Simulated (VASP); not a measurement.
# Ti (P6_3/mmc) in VASP: notebook, part 2 of 3

VASP 6.6.1.

**3. Single point, PBEsol (6.69 Å³/atom)**

The input, INCAR:

```
ALGO = Normal
EDIFF = 1E-6
ENCUT = 500
GGA = PS
GGA_COMPAT = False
ISIF = 2
ISMEAR = -1
LASPH = True
LCHARG = False
LREAL = False
LWAVE = False
NBANDS = 19
NELM = 120
PREC = Accurate
SIGMA = 0.08
```

The input, KPOINTS:

```
k-points
0
Gamma
  17 17 9
```

The input, POSCAR:

```
Ti
1.0
    2.0093083521      0.0000000000      0.0000000000
   -1.0046541760      1.7401120769      0.0000000000
    0.0000000000      0.0000000000      3.8289295253
Ti
2
Direct
    0.3333333333      0.6666666667      0.2500000000
    0.6666666667      0.3333333333      0.7500000000
```

Potentials or basis: VASP PAW PBE potentials, release 64 (Ti_sv).

Started as:

```
$ cat potpaw_PBE.64/Ti_sv/POTCAR > POTCAR
$ mpirun -np 1 vasp_std > vasp.out
```

OUTCAR:

```text
EDIFF = 1E-6
   ENCUT = 500
   GGA = PS
   ISIF = 2
   ISMEAR = -1
   LASPH = True
   LREAL = False
   NELM = 120
   PREC = Accurate

 ion  position               nearest neighbor table
   1  0.333  0.667  0.250-   2 2.24   2 2.24   2 2.24   2 2.24   2 2.24   2 2.24
   2  0.667  0.333  0.750-   1 2.24   1 2.24   1 2.24   1 2.24   1 2.24   1 2.24

  LATTYP: Found a hexagonal cell.
 ALAT       =     2.0093083521
 C/A-ratio  =     1.9055957844

  Lattice vectors:

 A1 = (   2.0093083521,   0.0000000000,   0.0000000000)
 A2 = (  -1.0046541760,   1.7401120769,   0.0000000000)
 A3 = (   0.0000000000,   0.0000000000,   3.8289295253)

Analysis of symmetry for initial positions (statically):
=====================================================================
 Subroutine PRICEL returns:
 Original cell was already a primitive cell.

 Routine SETGRP: Setting up the symmetry group for a
 hexagonal supercell.

 Subroutine GETGRP returns: Found 24 space group operations
 (whereof 12 operations were pure point group operations)
 out of a pool of 24 trial point group operations.

The static configuration has the point symmetry D_3d.
 The point group associated with its full space group is D_6h.

Analysis of symmetry for dynamics (positions and initial velocities):
=====================================================================
 Subroutine PRICEL returns:
 Original cell was already a primitive cell.

 Routine SETGRP: Setting up the symmetry group for a
 hexagonal supercell.

 Subroutine GETGRP returns: Found 24 space group operations
 (whereof 12 operations were pure point group operations)
 out of a pool of 24 trial point group operations.

The dynamic configuration has the point symmetry D_3d.
 The point group associated with its full space group is D_6h.

 Subroutine INISYM returns: Found 24 space group operations
 (whereof 12 operations are pure point group operations),
 and found     1 'primitive' translations

----------------------------------------------------------------------------------------

                                     Primitive cell

  volume of cell :      13.3876

  direct lattice vectors                    reciprocal lattice vectors
     2.009308352  0.000000000  0.000000000     0.497683692  0.287337814  0.000000000
    -1.004654176  1.740112077  0.000000000     0.000000000  0.574675628  0.000000000
     0.000000000  0.000000000  3.828929525     0.000000000  0.000000000  0.261169602

  length of vectors
     2.009308352  2.009308352  3.828929525     0.574675628  0.574675628  0.261169602

  position of ions in fractional coordinates (direct lattice)
     0.333333333  0.666666667  0.250000000
     0.666666667  0.333333333  0.750000000

  ion indices of the primitive-cell ions
   primitive index   ion index
                 1           1
                 2           2

----------------------------------------------------------------------------------------

 KPOINTS: k-points

Automatic generation of k-mesh.
 Grid dimensions read from file:
 generate k-points for:   17   17    9

 Generating k-lattice:

  Cartesian coordinates                     Fractional coordinates (reciprocal lattice)
     0.029275511  0.016902224  0.000000000     0.058823529  0.000000000  0.000000000
     0.000000000  0.033804449  0.000000000     0.000000000  0.058823529  0.000000000
     0.000000000  0.000000000  0.029018845     0.000000000  0.000000000  0.111111111

  Length of vectors
     0.033804449  0.033804449  0.029018845

  Shift w.r.t. Gamma in fractional coordinates (k-lattice)
     0.000000000  0.000000000  0.000000000

 Subroutine IBZKPT returns following result:
 ===========================================

 Found    165 irreducible k-points:

 Following reciprocal coordinates:
            Coordinates               Weight
  0.000000  0.000000  0.000000      1.000000
  0.058824 -0.000000  0.000000      6.000000
  0.117647 -0.000000  0.000000      6.000000
  0.176471 -0.000000  0.000000      6.000000
  0.235294 -0.000000  0.000000      6.000000
  0.294118 -0.000000  0.000000      6.000000
[... 16 lines left out ...]
  0.411765  0.117647  0.000000     12.000000
  0.176471  0.176471  0.000000      6.000000
 [... further k-points ...]
   k-points           NKPTS =    165   k-points in BZ     NKDIM =    165   number of bands    NBANDS=     19
   number of dos      NEDOS =    301   number of ions     NIONS =      2
   total plane-waves  NPLWV =   7168
   dimension x,y,z NGX =    16 NGY =   16 NGZ =   28
   dimension x,y,z NGXF=    32 NGYF=   32 NGZF=   56
   ions per type =               2
   NGX,Y,Z   is equivalent  to a cutoff of  13.24, 13.24, 12.16 a.u.
   NGXF,Y,Z  is equivalent  to a cutoff of  26.48, 26.48, 24.31 a.u.
 SYSTEM =  unknown system
   PREC   = accura    normal or accurate (medium, high low for compatibility)
   ISTART =      0    job   : 0-new  1-cont  2-samecut
   ICHARG =      2    charge: 1-file 2-atom 10-const
   ISPIN  =      1    spin polarized calculation?
   LNONCOLLINEAR =      F non collinear calculations
   LSORBIT =      F    spin-orbit coupling
   LASPH  =      T    aspherical Exc in radial PAW
   ENCUT  =  500.0 eV  36.75 Ry    6.06 a.u.   3.66  3.66  6.98*2*pi/ulx,y,z
   NELM   =    120;   NELMIN=  2; NELMDL= -5     # of ELM steps
   EDIFF  = 0.1E-05   stopping-criterion for ELM
   LREAL  =      F    real-space projection
   EDIFFG = 0.1E-04   stopping-criterion for IOM
   NSW    =      0    number of steps for IOM
   IBRION =     -1    ionic relax: 0-MD 1-quasi-New 2-CG
   NFREE  =      0    steps in history (QN), initial steepest desc. (CG)
   ISIF   =      2    stress and relaxation
   ISYM   =      2    0-nonsym 1-usesym 2-fastsym
   POTIM  = 0.5000    time-step for ionic-motion
   TEBEG  =    0.0;   TEEND  =   0.0 temperature during run
   PSTRESS=    0.0 pullay stress
   NELECT =      24.0000    total number of electrons
   NUPDOWN=      -1.0000    fix difference up-down
   EMIN   =  10.00;   EMAX   =-10.00  energy-range for DOS
   EFERMI =   0.00;   METHOD = LEGACY
   ISMEAR =    -1;   SIGMA  =   0.08  broadening in eV -4-tet -1-fermi 0-gaus
   EFERMI_NEDOS =   21; number of points for ismear=-14 and -15
   IALGO  =     38    algorithm
   IMIX   =      4    mixing-type and parameters
     AMIX     =   0.40;   BMIX     =  1.00
     AMIX_MAG =   1.60;   BMIX_MAG =  1.00
  volume/ion in A,a.u.               =       6.69        45.17
  Fermi-wavevector in a.u.,A,eV,Ry     =   1.988741  3.758175 53.812266  3.955090
  Thomas-Fermi vector in A             =   3.007066
   LORBIT       =      0    0 simple, 1 ext, 2 COOP (PROOUT), +10 PAW based schemes
   GGA     = PS    functional components
   LHFCALC =     F    Hartree Fock is set to
   AEXX    =    0.0000 exact exchange contribution
   IVDW    =     0    specifies the selected vdW correction
   LEPSILON=     F    determine dielectric tensor
   LRPA    =     F    only Hartree local field effects (RPA)
 non-spin polarized calculation
  energy-cutoff  :      500.00
  volume of cell :       13.39
 maximum number of plane-waves:       357
 NGX is ok and might be reduce to    16

 number of electron      24.0000005 magnetization

 Free energy of the ion-electron system (eV)
  ---------------------------------------------------
  ext. energy  EPLUGINS =         0.00000000
  ---------------------------------------------------
  free energy    TOTEN  =        -2.60119671 eV

  energy without entropy =       -2.58713246  energy(sigma->0) =       -2.59416458

 E-fermi :  22.8767     XC(G=0): -17.0805

 val. band max:       22.8650885437   @ k =   0.2941   0.2941   0.0000
 cond. band min:      22.8815031882   @ k =   0.1176   0.0588   0.1111
 fundamental gap:      0.0164146445
 Fermi energy:        22.8767308911

 k-point     1 :       0.0000    0.0000    0.0000
  band No.  band energies     occupation
      1     -36.1348      2.00000
      2     -34.2120      2.00000
      3     -14.2552      2.00000
      4      -7.3980      2.00000
      5      -5.6480      2.00000
      6      -5.6480      2.00000
[... 11 lines left out ...]
     18      29.7866      0.00000
     19      31.3467      0.00000
[... 485 lines left out ...]
 k-point    24 :       0.1765    0.1765    0.0000
  band No.  band energies     occupation
      1     -33.9664      2.00000
      2     -32.5497      2.00000
      3     -11.9789      2.00000
      4     -11.1248      2.00000
      5     -10.9674      2.00000
      6      -7.8692      2.00000
[... 11 lines left out ...]
     18      30.6640      0.00000
     19      33.4263      0.00000

 [... further k-points ...]

------------------------ aborting loop because EDIFF is reached ----------------------------------------

  FORCE on cell =-STRESS in cart. coord.  units (eV):
  Direction    XX          YY          ZZ          XY          YZ          ZX
  --------------------------------------------------------------------------------------
  -------------------------------------------------------------------------------------
  Total       37.7410137     37.7410137     36.2138532      0.0000000      0.0000000      0.0000000
  in kB     4516.7178253   4516.7178250   4333.9523809      0.0000001      0.0000000      0.0000000
  external PRESSURE =    4455.7960104 kB  Pullay stress =       0.0000000 kB

 VOLUME and BASIS-vectors are now :
 -----------------------------------------------------------------------------
  energy-cutoff  :      500.00
  volume of cell :       13.39
      direct lattice vectors                 reciprocal lattice vectors
     2.009308352  0.000000000  0.000000000     0.497683692  0.287337814  0.000000000
    -1.004654176  1.740112077  0.000000000     0.000000000  0.574675628  0.000000000
     0.000000000  0.000000000  3.828929525     0.000000000  0.000000000  0.261169602

 POSITION                                       TOTAL-FORCE (eV/Angst)
 -----------------------------------------------------------------------------------
     -0.00000      1.16007      0.95723         0.000000     -0.000000      0.000000
      1.00465      0.58004      2.87170        -0.000000      0.000000      0.000000
 -----------------------------------------------------------------------------------
    total drift:                               -0.000000      0.000000      0.000000

  FREE ENERGIE OF THE ION-ELECTRON SYSTEM (eV)
  ---------------------------------------------------
  free  energy   TOTEN  =        -2.6011967107 eV

  energy  without entropy=       -2.5871324556  energy(sigma->0) =       -2.59416458
```

stdout:

```text
POSCAR found type information on POSCAR Ti
 POSCAR found :  1 types and       2 ions
 scaLAPACK will be used
 -----------------------------------------------------------------------------
|                                                                             |
|                                                                             |
|     You enforced a specific xc type in the INCAR file but a different       |
|     I HOPE YOU KNOW WHAT YOU ARE DOING!                                     |
|                                                                             |
 -----------------------------------------------------------------------------

 LDA part: xc-table for (Slater+PW92), standard interpolation
 POSCAR, INCAR and KPOINTS ok, starting setup
 FFT: planning ... GRIDC
 FFT: planning ... GRID_SOFT
 FFT: planning ... GRID
 WAVECAR not read
 entering main loop
```

Wall time 37 s (1 thread of Intel Xeon (Emerald Rapids), shared host); peak memory 0.15 GiB.

What came out:

- Free energy: -2.6012 eV
- Pressure: 445.6 GPa
- Band gap on the k mesh: zero (bands 12 and 13 overlap by 2.03 eV)

Stress tensor (GPa, compression positive):
```
451.67   0.00   0.00
  0.00 451.67   0.00
  0.00   0.00 433.40
```

Caveat: atoms lie so close that the PAW spheres overlap strongly, which falsifies energies and pressures; the stress differs along the axes, from 433 to 452 GPa; the PAW data sets were made with another functional, which shifts forces and pressure a little.

[end of part 2 of 3]

The gap in the log of VASP goes by the Fermi energy; the results here count the filled bands.